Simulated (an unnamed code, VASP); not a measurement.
**One calculation of In, two programs**

INCAR

```
SYSTEM = In
PREC = Accurate ; ENCUT = 520
EDIFF = 1E-7 ; ISMEAR = -1
SIGMA = 0.1 ; LREAL = .False.
LASPH = .True. ; NELM = 150
ALGO = Normal ; ISIF = 2
LWAVE = .False. ; LCHARG = .True.
MAGMOM = 0 0 0 0 0 0 ; LORBIT = 11
LSORBIT = .True. ; GGA_COMPAT = .False.
LORBMOM = .True. ; GGA = CA
LVHAR = .True. ; NBANDS = 38
```

KPOINTS

```
Automatic mesh
0
Gamma
  11 11 6
  0 0 0
```

File POSCAR:

```
In
1.0
    3.2733347749      0.0000000000      0.0000000000
   -1.6366673874      2.8347910701      0.0000000000
    0.0000000000      0.0000000000      5.3292037878
In
2
Direct
    0.3333333333      0.6666666667      0.2500000000
    0.6666666667      0.3333333333      0.7500000000
```

Input for the unnamed code:

```yaml
crystal:
  lattice:
    - [3.2733347749, 0.0, 0.0]
    - [-1.6366673874, 2.8347910701, 0.0]
    - [0.0, 0.0, 5.3292037878]
  atoms:
    - { symbol: In, position: [0.3333333333, 0.6666666667, 0.25] }
    - { symbol: In, position: [0.6666666667, 0.3333333333, 0.75] }
hamiltonian:
  xc: lda
  pseudopotentials:
    kind: paw_fr
    paw:
      In: "pseudopotentials/In.paw"
basis:
  ecutwfc: 420
  fft_grid_basis: typed
kpoints:
  mp_grid: { grid: [11, 11, 6], shift: [0, 0, 0] }
magnetization:
  noncollinear: true
  spin_orbit: true
scf:
  occupations: { method: fermi_dirac, width: 0.1 }
```

Alike in both runs: task single point; functional LDA; k mesh 11 × 11 × 6; occupations fermi-dirac, width 0.1 eV; non-collinear spin, spin-orbit coupling.

|  | VASP | unnamed code |
| --- | --- | --- |
| version | VASP 6.6.1 | unnamed code |
| potentials or method | VASP PAW LDA potentials, release 64 (In_d), cutoff 520 eV | plane waves (420 eV) with PAW, fully relativistic with spin-orbit coupling |
| valence electrons in the cell | 26 | 26 |

```tsv
	VASP	unnamed code	unnamed code less VASP
net moment per atom (μB)	0.00	0.00	0.000
```

LDA's correlation is that of Perdew and Zunger in VASP and of Perdew and Wang (1992) in the unnamed code.

Time and hardware:

|  | unnamed code | VASP |
| --- | --- | --- |
| wall time | 5.7 s | not given |
| run on | 2 threads | 1 core |
| processor | Arm Neoverse V2 | Intel Xeon Platinum 8375C (Ice Lake) |
| launch command | not recorded | `mpirun -np 1 vasp_ncl > vasp.out` |

Each run was timed once on a shared host, so it is rough. A run may also have computed things that aren't shown. The unnamed code was a development build. These times show the scale of the cost.
